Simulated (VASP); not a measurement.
Set up this calculation in VASP 6.6.1, as the native input.

```yaml
Task: relaxation of shape and atoms at fixed volume
Functional: PBE
Potentials_or_basis: VASP PAW PBE potentials, release 64 (Na_pv, Ta_pv, O)
Cutoff: 600 eV
k_mesh: 12 × 12 × 4
Occupations: gaussian, width 0.1 eV
Spin: no spin polarisation
Dipole_correction: no
Further_INCAR_settings: ALGO = Normal; EDIFF = 1e-07; IBRION = 2; EDIFFG = -0.01; NSW = 50; ISIF = 4
```

The structure of NaTa3O2 lies in POSCAR:

```
NaTa3O2
1.0
    3.0989322641      0.0000000000      0.0000000000
   -1.5494661321      2.6837540653      0.0000000000
    0.0000000000      0.0000000000     10.7010191149
Na Ta O
1 3 2
Direct
    0.0000000000      0.0000000000      0.5000000000
    0.0000000000      0.0000000000      0.0000000000
    0.6666666667      0.3333333333      0.7771841445
    0.3333333333      0.6666666667      0.2228158555
    0.6666666667      0.3333333333      0.3437230318
    0.3333333333      0.6666666667      0.6562769682
```

These files were run (other wordings do the same):

INCAR

```
SYSTEM = NaTa3O2
PREC     = Accurate       ! precision mode
ENCUT    = 600            ! plane-wave cutoff, eV
EDIFF    = 1E-7           ! SCF threshold, eV
ISMEAR   = 0              ! smearing method
SIGMA    = 0.1            ! smearing width, eV
LREAL    = .FALSE.        ! projectors in reciprocal space
LASPH    = .TRUE.         ! aspherical terms in the spheres
NELM     = 120            ! most SCF steps
ALGO     = Normal         ! electronic algorithm
ISIF     = 4              ! what is computed and relaxed
LWAVE    = .FALSE.        ! write WAVECAR
LCHARG   = .FALSE.        ! write CHGCAR
GGA      = PE             ! functional
IBRION   = 2              ! ionic algorithm
NSW      = 50             ! ionic steps
EDIFFG   = -0.01          ! ionic threshold
GGA_COMPAT= .FALSE.      
NELMIN   = 4
```

KPOINTS

```
Automatic mesh
0
G
  12 12 4
  0 0 0
```

Potentials or basis: VASP PAW PBE potentials, release 64 (Na_pv, Ta_pv, O).

The run is started by

```sh
$ cat potpaw_PBE.64/Na_pv/POTCAR potpaw_PBE.64/Ta_pv/POTCAR potpaw_PBE.64/O/POTCAR > POTCAR
$ mpirun -np 1 vasp_std > vasp.out
```

Results of the run:

* Energy gained by relaxing: 1.6 meV/atom
* Ionic steps: 5
* Pressure after relaxing: -7.8 GPa
* Largest force after relaxing: 0.003 eV/Å
* Band gap on the k mesh: zero (bands 26 and 27 overlap by 0.18 eV)

Caveat: spin-orbit coupling is left out, which moves the levels of the heavy elements.

Wall time 22 min on 1 thread of Oxide Virtual Turin-like Processor, on a shared host, peak memory 0.37 GiB.
